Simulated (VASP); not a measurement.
# ScAl3N4 (P1) in VASP: single point with LDA

Aim: the single point of ScAl3N4 with LDA.

All numbers are computed with VASP 6.6.1; they aren't measurements. Logs are shortened: lines on timing, memory, paths and dates and some standing lists are left out, and cuts for length are marked.

## (1) The cell of the first run

The typed cell holds 16 atoms: a = 5.548 Å, b = 5.822 Å, c = 6.473 Å, α = 106.12°, β = 89.98°, γ = 118.32°.

## (2) Single point, LDA (atoms moved along the polar distortion)

File INCAR:

```
PREC = Accurate
ENCUT = 520
EDIFF = 1E-6
ISMEAR = 0
SIGMA = 0.01
LREAL = Auto
LASPH = True
NELM = 60
ALGO = Normal
ISIF = 2
LWAVE = False
LCHARG = True
GGA = CA
LELF = True
LVHAR = True
NBANDS = 54
```

File KPOINTS:

```
Automatic mesh
0
Gamma
  6 6 4
```

File POSCAR:

```
ScAl3N4
1.0
    4.8052704893     -2.7733765745     -0.0071344788
   -3.2058220830     -0.0169330400     -4.8598131143
    3.2373037387      5.6052829177     -0.0013837804
Sc Al N
2 6 8
Direct
    0.3530193937      0.0423678260      0.0039814160
    0.9434864056      0.5335500119      0.1352354371
    0.8261140986      0.0000305569      0.2563805985
    0.3394629763      0.0097065170      0.5085170186
    0.8438958140      0.0130555963      0.7460313974
    0.4125919510      0.5001538024      0.3869472425
    0.9219715615      0.5084327547      0.6270653523
    0.4242519386      0.5222593729      0.8693442351
    0.6004831849      0.5846118561      0.1493458136
    0.1481969887      0.6075403526      0.4217025749
    0.6432841923      0.6060147695      0.6476246547
    0.1434179834      0.6105380280      0.8852707061
    0.7433574353      0.0971350475      0.0242477637
    0.1988997544      0.0860935519      0.2890802788
    0.7130994268      0.1025359482      0.5253461514
    0.2164668948      0.1199740079      0.7598793592
```

Potentials or basis: VASP PAW LDA potentials, release 64 (Sc_sv, Al, N).

Command:

```console
$ cat potpaw_LDA.64/Sc_sv/POTCAR potpaw_LDA.64/Al/POTCAR potpaw_LDA.64/N/POTCAR > POTCAR
$ mpirun -np 1 vasp_std > vasp.out
```

OUTCAR:

```text
PREC = Accurate
   ENCUT = 520
   EDIFF = 1E-6
   ISMEAR = 0
   LREAL = Auto
   LASPH = True
   NELM = 60
   ISIF = 2
   GGA = CA

 ion  position               nearest neighbor table
   1  0.353  0.042  0.004-  16 2.00  13 2.03  14 2.04  12 2.10   6 2.98   8 3.00   2 3.07   2 3.11
                             8 3.12   4 3.16   7 3.17   5 3.19   3 3.23   5 3.24   3 3.29   4 3.32
   2  0.943  0.534  0.135-  12 1.99  10 2.00   9 2.06  13 2.12   4 2.98   3 2.98   1 3.07   1 3.11
                             5 3.16   3 3.18   6 3.18   8 3.19   7 3.23   7 3.25   6 3.32   8 3.32
   3  0.826  0.000  0.256-  13 1.87  14 1.88  15 1.89   9 2.02   2 2.98   8 3.04   7 3.06   6 3.07
                             6 3.08   5 3.15   4 3.17   2 3.18   1 3.23   4 3.25   1 3.29   5 3.33
   4  0.339  0.010  0.509-  16 1.83  14 1.87  15 1.87  10 1.96   2 2.98   6 3.01   7 3.05   7 3.05
                             8 3.06   6 3.07   5 3.16   1 3.16   3 3.17   5 3.18   3 3.25   1 3.32
   5  0.844  0.013  0.746-  16 1.85  13 1.89  15 1.90  11 1.98   7 3.02   8 3.03   7 3.06   6 3.07
                             8 3.07   3 3.15   4 3.16   2 3.16   4 3.18   1 3.19   1 3.24   3 3.33
   6  0.413  0.500  0.387-  10 1.84  11 1.88   9 1.90  14 2.01   1 2.98   4 3.01   5 3.07   3 3.07
                             4 3.07   3 3.08   8 3.09   7 3.15   2 3.18   7 3.20   2 3.32
   7  0.922  0.508  0.627-  12 1.85  10 1.85  11 1.88  15 1.97   5 3.02   4 3.05   4 3.05   5 3.06
                             3 3.06   6 3.15   8 3.15   1 3.17   8 3.20   6 3.20   2 3.23   2 3.25
   8  0.424  0.522  0.869-  12 1.85  11 1.90   9 1.92  16 1.96   1 3.00   5 3.03   3 3.04   4 3.06
                             5 3.07   6 3.09   1 3.12   7 3.15   2 3.19   7 3.20   2 3.32
   9  0.600  0.585  0.149-   6 1.90   8 1.92   3 2.02   2 2.06
  10  0.148  0.608  0.422-   6 1.84   7 1.85   4 1.96   2 2.00
  11  0.643  0.606  0.648-   7 1.88   6 1.88   8 1.90   5 1.98
  12  0.143  0.611  0.885-   7 1.85   8 1.85   2 1.99   1 2.10
  13  0.743  0.097  0.024-   3 1.87   5 1.89   1 2.03   2 2.12
  14  0.199  0.086  0.289-   4 1.87   3 1.88   6 2.01   1 2.04
  15  0.713  0.103  0.525-   4 1.87   3 1.89   5 1.90   7 1.97
  16  0.216  0.120  0.760-   4 1.83   5 1.85   8 1.96   1 2.00

  LATTYP: Found a triclinic cell.
 ALAT       =     5.8219726435
 B/A-ratio  =     0.9529724014
 C/A-ratio  =     1.1118172284
 COS(alpha) =     0.0002943112
 COS(beta)  =     0.2777307694
 COS(gamma) =     0.4743829392

  Lattice vectors:

 A1 = (   3.2058220830,   0.0169330400,   4.8598131143)
 A2 = (   4.8052704893,  -2.7733765745,  -0.0071344788)
 A3 = (   3.2373037387,   5.6052829177,  -0.0013837804)

Analysis of symmetry for initial positions (statically):
=====================================================================
 Subroutine PRICEL returns:
 Original cell was already a primitive cell.

 Routine SETGRP: Setting up the symmetry group for a
 triclinic supercell.

 Subroutine GETGRP returns: Found  1 space group operations
 (whereof  1 operations were pure point group operations)
 out of a pool of  2 trial point group operations.

The static configuration has the point symmetry C_1 .

Analysis of symmetry for dynamics (positions and initial velocities):
=====================================================================
 Subroutine PRICEL returns:
 Original cell was already a primitive cell.

 Routine SETGRP: Setting up the symmetry group for a
 triclinic supercell.

 Subroutine GETGRP returns: Found  1 space group operations
 (whereof  1 operations were pure point group operations)
 out of a pool of  2 trial point group operations.

The dynamic configuration has the point symmetry C_1 .

 Subroutine INISYM returns: Found  1 space group operations
 (whereof  1 operations are pure point group operations),
 and found     1 'primitive' translations

----------------------------------------------------------------------------------------

                                     Primitive cell

  volume of cell :     174.6715

  direct lattice vectors                    reciprocal lattice vectors
     4.805270489 -2.773376574 -0.007134479     0.155953620 -0.090095570 -0.102562373
    -3.205822083 -0.016933040 -4.859813114    -0.000250920  0.000094160 -0.205604036
     3.237303739  5.605282918 -0.001383780     0.077161826  0.133826011 -0.051366825

  length of vectors
     5.548179251  5.821972643  6.472969488     0.207262596  0.205604211  0.162794039

  position of ions in fractional coordinates (direct lattice)
     0.353019394  0.042367826  0.003981416
     0.943486406  0.533550012  0.135235437
     0.826114099  0.000030557  0.256380599
     0.339462976  0.009706517  0.508517019
     0.843895814  0.013055596  0.746031397
[... 44 lines left out ...]
     0.019290457  0.033456503 -0.012841706     0.000000000  0.000000000  0.250000000

  Length of vectors
     0.034543766  0.034267368  0.040698510

  Shift w.r.t. Gamma in fractional coordinates (k-lattice)
     0.000000000  0.000000000  0.000000000

 Subroutine IBZKPT returns following result:
 ===========================================

 Found     76 irreducible k-points:

 Following reciprocal coordinates:
            Coordinates               Weight
  0.000000  0.000000  0.000000      1.000000
  0.166667 -0.000000 -0.000000      2.000000
  0.333333  0.000000 -0.000000      2.000000
  0.500000  0.000000 -0.000000      1.000000
  0.000000  0.166667  0.000000      2.000000
  0.166667  0.166667 -0.000000      2.000000
[... 16 lines left out ...]
  0.333333 -0.000000  0.250000      2.000000
  0.500000  0.000000  0.250000      2.000000
 [... further k-points ...]
   k-points           NKPTS =     76   k-points in BZ     NKDIM =     76   number of bands    NBANDS=     54
   number of dos      NEDOS =    301   number of ions     NIONS =     16
   total plane-waves  NPLWV =  96768
   dimension x,y,z NGX =    42 NGY =   48 NGZ =   48
   dimension x,y,z NGXF=    84 NGYF=   96 NGZF=   96
   ions per type =               2   6   8
   NGX,Y,Z   is equivalent  to a cutoff of  12.58, 13.71, 12.33 a.u.
   NGXF,Y,Z  is equivalent  to a cutoff of  25.17, 27.41, 24.66 a.u.
 SYSTEM =  unknown system
   PREC   = accura    normal or accurate (medium, high low for compatibility)
   ISTART =      0    job   : 0-new  1-cont  2-samecut
   ICHARG =      2    charge: 1-file 2-atom 10-const
   ISPIN  =      1    spin polarized calculation?
   LNONCOLLINEAR =      F non collinear calculations
   LSORBIT =      F    spin-orbit coupling
   LASPH  =      T    aspherical Exc in radial PAW
   ENCUT  =  520.0 eV  38.22 Ry    6.18 a.u.  10.32 10.83 12.04*2*pi/ulx,y,z
   NELM   =     60;   NELMIN=  2; NELMDL= -5     # of ELM steps
   EDIFF  = 0.1E-05   stopping-criterion for ELM
   LREAL  =      T    real-space projection
   EDIFFG = 0.1E-04   stopping-criterion for IOM
   NSW    =      0    number of steps for IOM
   IBRION =     -1    ionic relax: 0-MD 1-quasi-New 2-CG
   NFREE  =      0    steps in history (QN), initial steepest desc. (CG)
   ISIF   =      2    stress and relaxation
   ISYM   =      2    0-nonsym 1-usesym 2-fastsym
   POTIM  = 0.5000    time-step for ionic-motion
   TEBEG  =    0.0;   TEEND  =   0.0 temperature during run
   PSTRESS=    0.0 pullay stress
   NELECT =      80.0000    total number of electrons
   NUPDOWN=      -1.0000    fix difference up-down
   EMIN   =  10.00;   EMAX   =-10.00  energy-range for DOS
   EFERMI =   0.00;   METHOD = LEGACY
   ISMEAR =     0;   SIGMA  =   0.01  broadening in eV -4-tet -1-fermi 0-gaus
   EFERMI_NEDOS =   21; number of points for ismear=-14 and -15
   IALGO  =     38    algorithm
   IMIX   =      4    mixing-type and parameters
     AMIX     =   0.40;   BMIX     =  1.00
     AMIX_MAG =   1.60;   BMIX_MAG =  1.00
  volume/ion in A,a.u.               =      10.92        73.67
  Fermi-wavevector in a.u.,A,eV,Ry     =   1.261917  2.384678 21.666390  1.592435
  Thomas-Fermi vector in A             =   2.395352
   LORBIT       =      0    0 simple, 1 ext, 2 COOP (PROOUT), +10 PAW based schemes
   GGA     = CA    functional components
   LHFCALC =     F    Hartree Fock is set to
   AEXX    =    0.0000 exact exchange contribution
   IVDW    =     0    specifies the selected vdW correction
   LEPSILON=     F    determine dielectric tensor
   LRPA    =     F    only Hartree local field effects (RPA)
 non-spin polarized calculation
 Gauss-broadening in eV      SIGMA  =   0.01
  energy-cutoff  :      520.00
  volume of cell :      174.67
 maximum number of plane-waves:      4722
 NGX is ok and might be reduce to    42

 number of electron      80.0000003 magnetization

 Free energy of the ion-electron system (eV)
  ---------------------------------------------------
  ext. energy  EPLUGINS =         0.00000000
  ---------------------------------------------------
  free energy    TOTEN  =      -136.33742555 eV

  energy without entropy =     -136.33742555  energy(sigma->0) =     -136.33742555

 E-fermi :   5.6902     XC(G=0): -11.3603

 val. band max:        5.6233914322   @ k =   0.0000   0.0000   0.0000
 cond. band min:       8.6276854812   @ k =   0.0000  -0.3333   0.2500
 fundamental gap:      3.0042940490
 Fermi energy:         5.6901666947

 k-point     1 :       0.0000    0.0000    0.0000
  band No.  band energies     occupation
      1     -40.8673      2.00000
      2     -40.7960      2.00000
      3     -20.2326      2.00000
      4     -20.0689      2.00000
      5     -20.0423      2.00000
      6     -20.0049      2.00000
[... 1309 lines left out ...]
     51      12.3357      0.00000
     52      12.5380      0.00000

 [... further k-points ...]

 [bands above 52 left out]

------------------------ aborting loop because EDIFF is reached ----------------------------------------

  FORCE on cell =-STRESS in cart. coord.  units (eV):
  Direction    XX          YY          ZZ          XY          YZ          ZX
  --------------------------------------------------------------------------------------
  -------------------------------------------------------------------------------------
  Total        4.3803971      4.1584172     -5.7996479     -0.2288535      0.2048678     -0.0099647
  in kB       40.1792698     38.1431553    -53.1973738     -2.0991627      1.8791536     -0.0914010
  external PRESSURE =       8.3750171 kB  Pullay stress =       0.0000000 kB

 VOLUME and BASIS-vectors are now :
 -----------------------------------------------------------------------------
  energy-cutoff  :      520.00
  volume of cell :      174.67
      direct lattice vectors                 reciprocal lattice vectors
     4.805270489 -2.773376574 -0.007134479     0.155953620 -0.090095570 -0.102562373
    -3.205822083 -0.016933040 -4.859813114    -0.000250920  0.000094160 -0.205604036
     3.237303739  5.605282918 -0.001383780     0.077161826  0.133826011 -0.051366825

 POSITION                                       TOTAL-FORCE (eV/Angst)
 -----------------------------------------------------------------------------------
      1.57342     -0.95746     -0.20842        -0.000423      0.023685      0.365936
      3.26104     -1.86764     -2.59987        -0.026787      0.061637      0.328331
      4.79959     -0.85404     -0.00640         0.037838      0.035940      0.511046
      3.24632      1.90876     -0.05030        -0.036664     -0.053931      0.751060
      6.42842      1.84106     -0.07050        -0.069627     -0.005443      0.670945
      1.63188      1.01621     -2.43413         0.046224     -0.040534      0.539686
[... 8 lines left out ...]
      4.79863      0.96528     -0.50412         0.019766      0.014399     -0.716756
      3.11553      3.65696     -0.58565        -0.337094     -0.199147     -0.822819
 -----------------------------------------------------------------------------------
    total drift:                                0.000746     -0.000330      0.002868

  FREE ENERGIE OF THE ION-ELECTRON SYSTEM (eV)
  ---------------------------------------------------
  free  energy   TOTEN  =      -136.3374255542 eV

  energy  without entropy=     -136.3374255542  energy(sigma->0) =     -136.33742555
```

It took 23 min on 1 thread of Intel Xeon (Emerald Rapids), shared host; peak memory 0.54 GiB.

What came out:

| Property | Result |
| --- | --- |
| Free energy | -136.3374 eV |
| Pressure | 0.8 GPa |
| Largest force | 0.911 eV/Å |
| Band gap on the k mesh | 3.00 eV (least direct gap 3.42 eV) |

Forces on the atoms (eV/Å):
```
Sc   0.000  0.024  0.366
Sc  -0.027  0.062  0.328
Al   0.038  0.036  0.511
Al  -0.037 -0.054  0.751
Al  -0.070 -0.005  0.671
Al   0.046 -0.041  0.540
Al   0.010 -0.012  0.746
Al   0.023 -0.036  0.672
N   -0.387  0.206 -0.405
N    0.330  0.255 -0.789
N    0.024  0.026 -0.701
N   -0.022 -0.453 -0.408
N    0.355 -0.242 -0.298
N    0.034  0.419 -0.445
N    0.020  0.014 -0.717
N   -0.337 -0.199 -0.823
```

Stress tensor (GPa, compression positive):
```
 4.02 -0.21 -0.01
-0.21  3.81  0.19
-0.01  0.19 -5.32
```

Levels at points of the mesh, in eV from the valence-band top:
| k point | band 38 | band 39 | band 40 | band 41 | band 42 | band 43 |
| --- | --- | --- | --- | --- | --- | --- |
| (0.00, 0.00, 0.00) | -0.84 | -0.70 | 0.00 | 3.42 | 3.78 | 3.94 |
| (0.50, 0.00, 0.00) | -0.79 | -0.60 | -0.55 | 3.79 | 4.00 | 4.03 |
| (0.00, 0.50, 0.00) | -0.98 | -0.67 | -0.63 | 3.49 | 3.77 | 4.00 |
| (0.50, 0.50, 0.00) | -0.70 | -0.67 | -0.54 | 3.71 | 3.84 | 4.23 |
| (0.00, 0.00, 0.50) | -0.78 | -0.48 | -0.36 | 3.79 | 4.15 | 4.26 |
| (0.50, 0.00, 0.50) | -0.76 | -0.59 | -0.52 | 3.76 | 4.00 | 4.15 |
| (0.00, 0.50, 0.50) | -1.02 | -0.99 | -0.86 | 3.17 | 3.34 | 4.44 |
| (0.50, 0.50, 0.50) | -0.81 | -0.64 | -0.52 | 3.71 | 4.04 | 4.23 |

Caveat: the cell differs from its parent crystal (atoms moved along the polar distortion); the stress differs along the axes, from -5 to 4 GPa.
